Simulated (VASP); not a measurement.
# F (Fm-3m) in VASP: single point with PBEsol

Aim: the single point of F with PBEsol.

All numbers are computed with VASP 6.6.1; they aren't measurements. Logs are shortened: lines on timing, memory, paths and dates and some standing lists are left out, and cuts for length are marked.

### Step 1. The cell of the first run

It takes space group Fm-3m (No. 225, cubic). The conventional cell has a = 3.142 Å, b = 3.142 Å, c = 3.142 Å, α = 90.00°, β = 90.00°, γ = 90.00°. F (site symmetry m-3m) has 12 F at 2.22 Å within 2.9 Å.

### Step 2. Single point, PBEsol (7.75 Å³/atom)

File INCAR:

```
SYSTEM = F
ALGO     = Normal         ! electronic algorithm
EDIFF    = 1E-6           ! SCF threshold, eV
ENCUT    = 600            ! plane-wave cutoff, eV
GGA      = PS             ! functional
GGA_COMPAT= .False.      
ISIF     = 2              ! what is computed and relaxed
ISMEAR   = -1             ! smearing method
LASPH    = .True.         ! aspherical terms in the spheres
LCHARG   = .False.        ! write CHGCAR
LREAL    = .False.        ! projectors in reciprocal space
LWAVE    = .False.        ! write WAVECAR
NBANDS   = 10             ! bands
NELM     = 120            ! most SCF steps
PREC     = Accurate       ! precision mode
SIGMA    = 0.08           ! smearing width, eV
```

File KPOINTS:

```
k-points
0
Gamma
  19 19 19
  0 0 0
```

File POSCAR:

```
F
1.0
    0.0000000000      1.5708096634      1.5708096634
    1.5708096634      0.0000000000      1.5708096634
    1.5708096634      1.5708096634      0.0000000000
F
1
Direct
    0.0000000000      0.0000000000      0.0000000000
```

Potentials or basis: VASP PAW PBE potentials, release 64 (F).

Started as:

```bash
$ cat potpaw_PBE.64/F/POTCAR > POTCAR
$ mpirun -np 1 vasp_std > vasp.out
```

OUTCAR:

```text
SYSTEM = F
   EDIFF = 1E-6
   ENCUT = 600
   GGA = PS
   ISIF = 2
   ISMEAR = -1
   LASPH = .True.
   LREAL = .False.
   NELM = 120
   PREC = Accurate

 ion  position               nearest neighbor table
   1  0.000  0.000  0.000-

  LATTYP: Found a face centered cubic cell.
 ALAT       =     3.1416193268

  Lattice vectors:

 A1 = (   0.0000000000,   1.5708096634,   1.5708096634)
 A2 = (   1.5708096634,   0.0000000000,   1.5708096634)
 A3 = (   1.5708096634,   1.5708096634,   0.0000000000)

Analysis of symmetry for initial positions (statically):
=====================================================================
 Subroutine PRICEL returns:
 Original cell was already a primitive cell.

 Routine SETGRP: Setting up the symmetry group for a
 face centered cubic supercell.

 Subroutine GETGRP returns: Found 48 space group operations
 (whereof 48 operations were pure point group operations)
 out of a pool of 48 trial point group operations.

The static configuration has the point symmetry O_h .

Analysis of symmetry for dynamics (positions and initial velocities):
=====================================================================
 Subroutine PRICEL returns:
 Original cell was already a primitive cell.

 Routine SETGRP: Setting up the symmetry group for a
 face centered cubic supercell.

 Subroutine GETGRP returns: Found 48 space group operations
 (whereof 48 operations were pure point group operations)
 out of a pool of 48 trial point group operations.

The dynamic configuration has the point symmetry O_h .

 Subroutine INISYM returns: Found 48 space group operations
 (whereof 48 operations are pure point group operations),
 and found     1 'primitive' translations

----------------------------------------------------------------------------------------

                                     Primitive cell

  volume of cell :       7.7518

  direct lattice vectors                    reciprocal lattice vectors
     0.000000000  1.570809663  1.570809663    -0.318307184  0.318307184  0.318307184
     1.570809663  0.000000000  1.570809663     0.318307184 -0.318307184  0.318307184
     1.570809663  1.570809663  0.000000000     0.318307184  0.318307184 -0.318307184

  length of vectors
     2.221460330  2.221460330  2.221460330     0.551324214  0.551324214  0.551324214

  position of ions in fractional coordinates (direct lattice)
     0.000000000  0.000000000  0.000000000

  ion indices of the primitive-cell ions
   primitive index   ion index
                 1           1

----------------------------------------------------------------------------------------

 KPOINTS: k-points

Automatic generation of k-mesh.
 Grid dimensions read from file:
 generate k-points for:   19   19   19

 Generating k-lattice:

  Cartesian coordinates                     Fractional coordinates (reciprocal lattice)
    -0.016753010  0.016753010  0.016753010     0.052631579  0.000000000  0.000000000
     0.016753010 -0.016753010  0.016753010     0.000000000  0.052631579  0.000000000
     0.016753010  0.016753010 -0.016753010     0.000000000  0.000000000  0.052631579

  Length of vectors
     0.029017064  0.029017064  0.029017064

  Shift w.r.t. Gamma in fractional coordinates (k-lattice)
     0.000000000  0.000000000  0.000000000

 Subroutine IBZKPT returns following result:
 ===========================================

 Found    220 irreducible k-points:

 Following reciprocal coordinates:
            Coordinates               Weight
  0.000000  0.000000  0.000000      1.000000
  0.052632  0.000000  0.000000      8.000000
  0.105263  0.000000  0.000000      8.000000
  0.157895  0.000000  0.000000      8.000000
  0.210526  0.000000  0.000000      8.000000
  0.263158  0.000000  0.000000      8.000000
[... 16 lines left out ...]
 -0.315789  0.052632  0.000000     24.000000
 -0.263158  0.052632  0.000000     24.000000
 [... further k-points ...]
   k-points           NKPTS =    220   k-points in BZ     NKDIM =    220   number of bands    NBANDS=     10
   number of dos      NEDOS =    301   number of ions     NIONS =      1
   total plane-waves  NPLWV =   5832
   dimension x,y,z NGX =    18 NGY =   18 NGZ =   18
   dimension x,y,z NGXF=    36 NGYF=   36 NGZF=   36
   ions per type =               1
   NGX,Y,Z   is equivalent  to a cutoff of  13.47, 13.47, 13.47 a.u.
   NGXF,Y,Z  is equivalent  to a cutoff of  26.94, 26.94, 26.94 a.u.
 SYSTEM =  F
   PREC   = accura    normal or accurate (medium, high low for compatibility)
   ISTART =      0    job   : 0-new  1-cont  2-samecut
   ICHARG =      2    charge: 1-file 2-atom 10-const
   ISPIN  =      1    spin polarized calculation?
   LNONCOLLINEAR =      F non collinear calculations
   LSORBIT =      F    spin-orbit coupling
   LASPH  =      T    aspherical Exc in radial PAW
   ENCUT  =  600.0 eV  44.10 Ry    6.64 a.u.   4.44  4.44  4.44*2*pi/ulx,y,z
   NELM   =    120;   NELMIN=  2; NELMDL= -5     # of ELM steps
   EDIFF  = 0.1E-05   stopping-criterion for ELM
   LREAL  =      F    real-space projection
[... 7 lines left out ...]
   TEBEG  =    0.0;   TEEND  =   0.0 temperature during run
   PSTRESS=    0.0 pullay stress
   NELECT =       7.0000    total number of electrons
   NUPDOWN=      -1.0000    fix difference up-down
   EMIN   =  10.00;   EMAX   =-10.00  energy-range for DOS
   EFERMI =   0.00;   METHOD = LEGACY
   ISMEAR =    -1;   SIGMA  =   0.08  broadening in eV -4-tet -1-fermi 0-gaus
   EFERMI_NEDOS =   21; number of points for ismear=-14 and -15
   IALGO  =     38    algorithm
   IMIX   =      4    mixing-type and parameters
     AMIX     =   0.40;   BMIX     =  1.00
     AMIX_MAG =   1.60;   BMIX_MAG =  1.00
  volume/ion in A,a.u.               =       7.75        52.31
  Fermi-wavevector in a.u.,A,eV,Ry     =   1.582367  2.990240 34.067438  2.503886
  Thomas-Fermi vector in A             =   2.682301
   LORBIT       =      0    0 simple, 1 ext, 2 COOP (PROOUT), +10 PAW based schemes
   GGA     = PS    functional components
   LHFCALC =     F    Hartree Fock is set to
   AEXX    =    0.0000 exact exchange contribution
   IVDW    =     0    specifies the selected vdW correction
   LEPSILON=     F    determine dielectric tensor
   LRPA    =     F    only Hartree local field effects (RPA)
 non-spin polarized calculation
  energy-cutoff  :      600.00
  volume of cell :        7.75
 maximum number of plane-waves:       271
 NGX is ok and might be reduce to    18

 number of electron       7.0000009 magnetization

 Free energy of the ion-electron system (eV)
  ---------------------------------------------------
  ext. energy  EPLUGINS =         0.00000000
  ---------------------------------------------------
  free energy    TOTEN  =        -0.87556966 eV

  energy without entropy =       -0.83818928  energy(sigma->0) =       -0.85687947

 E-fermi :  -0.8166     XC(G=0): -12.1913

 val. band max:       -0.8191015156   @ k =  -0.4211   0.1579   0.0526
 cond. band min:      -0.8126982514   @ k =  -0.4211   0.1579   0.0000
 fundamental gap:      0.0064032642
 Fermi energy:        -0.8165645693

 k-point     1 :       0.0000    0.0000    0.0000
  band No.  band energies     occupation
      1     -24.3999      2.00000
      2       0.0063      0.00007
      3       0.0063      0.00007
      4       0.0063      0.00007
      5      15.4860      0.00000
      6      37.5178      0.00000
      7      37.5178      0.00000
      8      37.5178      0.00000
      9      41.9865      0.00000
     10      49.8077      0.00000

 k-point     2 :       0.0526    0.0000    0.0000
  band No.  band energies     occupation
      1     -24.3375      2.00000
      2      -0.1930      0.00082
      3      -0.0113      0.00009
      4      -0.0113      0.00009
      5      15.6643      0.00000
      6      36.2069      0.00000
      7      37.5956      0.00000
      8      37.5956      0.00000
      9      43.3435      0.00000
     10      47.7461      0.00000

 k-point     3 :       0.1053    0.0000    0.0000
  band No.  band energies     occupation
      1     -24.1531      2.00000
      2      -0.7562      0.63981
      3      -0.0620      0.00016
      4      -0.0620      0.00016
      5      16.1656      0.00000
      6      33.9976      0.00000
      7      37.7702      0.00000
      8      37.7702      0.00000
      9      44.8822      0.00000
     10      46.0098      0.00000

 k-point     4 :       0.1579    0.0000    0.0000
  band No.  band energies     occupation
      1     -23.8567      2.00000
      2      -1.5976      1.99988
      3      -0.1391      0.00042
      4      -0.1391      0.00042
      5      16.9064      0.00000
      6      31.8411      0.00000
      7      37.8555      0.00000
      8      37.8555      0.00000
      9      44.1902      0.00000
     10      44.9414      0.00000

 k-point     5 :       0.2105    0.0000    0.0000
  band No.  band energies     occupation
      1     -23.4662      2.00000
      2      -2.6117      2.00000
      3      -0.2335      0.00137
      4      -0.2335      0.00137
      5      17.7885      0.00000
      6      29.9037      0.00000
      7      37.6160      0.00000
      8      37.6160      0.00000
      9      42.9507      0.00000
     10      44.7807      0.00000

 k-point     6 :       0.2632    0.0000    0.0000
  band No.  band energies     occupation
      1     -23.0093      2.00000
      2      -3.6937      2.00000
      3      -0.3342      0.00480
      4      -0.3342      0.00480
      5      18.7230      0.00000
      6      28.2218      0.00000
      7      37.0394      0.00000
      8      37.0394      0.00000
      9      41.8990      0.00000
     10      45.5241      0.00000
[... 183 lines left out ...]
 k-point    21 :      -0.4211    0.0526    0.0000
  band No.  band energies     occupation
      1     -21.5872      2.00000
      2      -6.4546      2.00000
      3      -0.7615      0.66877
      4      -0.5778      0.09630
      5      21.5544      0.00000
      6      24.3971      0.00000
      7      34.0554      0.00000
      8      35.2883      0.00000
      9      41.7223      0.00000
     10      50.1846      0.00000

 k-point    22 :      -0.3684    0.0526    0.0000
  band No.  band energies     occupation
      1     -21.8997      2.00000
      2      -5.8743      2.00000
      3      -0.7353      0.53149
      4      -0.4991      0.03711
      5      20.8541      0.00000
      6      25.2726      0.00000
      7      34.3518      0.00000
      8      35.6889      0.00000
      9      41.9705      0.00000
     10      48.0842      0.00000

 k-point    23 :      -0.3158    0.0526    0.0000
  band No.  band energies     occupation
      1     -22.3276      2.00000
      2      -5.0382      2.00000
      3      -0.6748      0.29053
      4      -0.4022      0.01120
      5      20.0313      0.00000
      6      26.3872      0.00000
      7      34.8222      0.00000
      8      36.3154      0.00000
      9      42.4034      0.00000
     10      46.0635      0.00000

 k-point    24 :      -0.2632    0.0526    0.0000
  band No.  band energies     occupation
      1     -22.8042      2.00000
      2      -4.0425      2.00000
      3      -0.5853      0.10525
      4      -0.2968      0.00301
      5      19.1347      0.00000
      6      27.7213      0.00000
      7      35.4392      0.00000
      8      37.1132      0.00000
      9      43.0155      0.00000
     10      44.3378      0.00000

 [... further k-points ...]

------------------------ aborting loop because EDIFF is reached ----------------------------------------

  FORCE on cell =-STRESS in cart. coord.  units (eV):
  Direction    XX          YY          ZZ          XY          YZ          ZX
  --------------------------------------------------------------------------------------
  -------------------------------------------------------------------------------------
  Total        0.8976426      0.8976426      0.8976426     -0.0000000      0.0000000     -0.0000000
  in kB      185.5296641    185.5296641    185.5296641     -0.0000000      0.0000000     -0.0000000
  external PRESSURE =     185.5296641 kB  Pullay stress =       0.0000000 kB

 VOLUME and BASIS-vectors are now :
 -----------------------------------------------------------------------------
  energy-cutoff  :      600.00
  volume of cell :        7.75
      direct lattice vectors                 reciprocal lattice vectors
     0.000000000  1.570809663  1.570809663    -0.318307184  0.318307184  0.318307184
     1.570809663  0.000000000  1.570809663     0.318307184 -0.318307184  0.318307184
     1.570809663  1.570809663  0.000000000     0.318307184  0.318307184 -0.318307184

 POSITION                                       TOTAL-FORCE (eV/Angst)
 -----------------------------------------------------------------------------------
      0.00000      0.00000      0.00000        -0.000000     -0.000000     -0.000000
 -----------------------------------------------------------------------------------
    total drift:                                0.000000     -0.000000      0.000000

  FREE ENERGIE OF THE ION-ELECTRON SYSTEM (eV)
  ---------------------------------------------------
  free  energy   TOTEN  =        -0.8755696633 eV

  energy  without entropy=       -0.8381892797  energy(sigma->0) =       -0.85687947
```

It took 15 s on 1 thread of Intel Xeon (Emerald Rapids), shared host; peak memory 0.13 GiB.

Results:

| Property | Result |
| --- | --- |
| Free energy | -0.8756 eV |
| Pressure | 18.6 GPa |
| Band gap on the k mesh | zero (an odd number of electrons rules out a gap without spin polarisation) |

Levels at points of the mesh, in eV from the Fermi level:
```tsv
k point	band 1	band 2	band 3	band 4	band 5	band 6	band 7	band 8
(0.00, 0.00, 0.00)	-23.58	0.82	0.82	0.82	16.30	38.33	38.33	38.33
```

Caveat: the cell stands under pressure; the nearest neighbours stand farther apart than a usual bond; the PAW data sets were made with another functional, which shifts forces and pressure a little; an odd number of electrons without spin polarisation forces a metal; a magnetic or distorted state may lie lower.
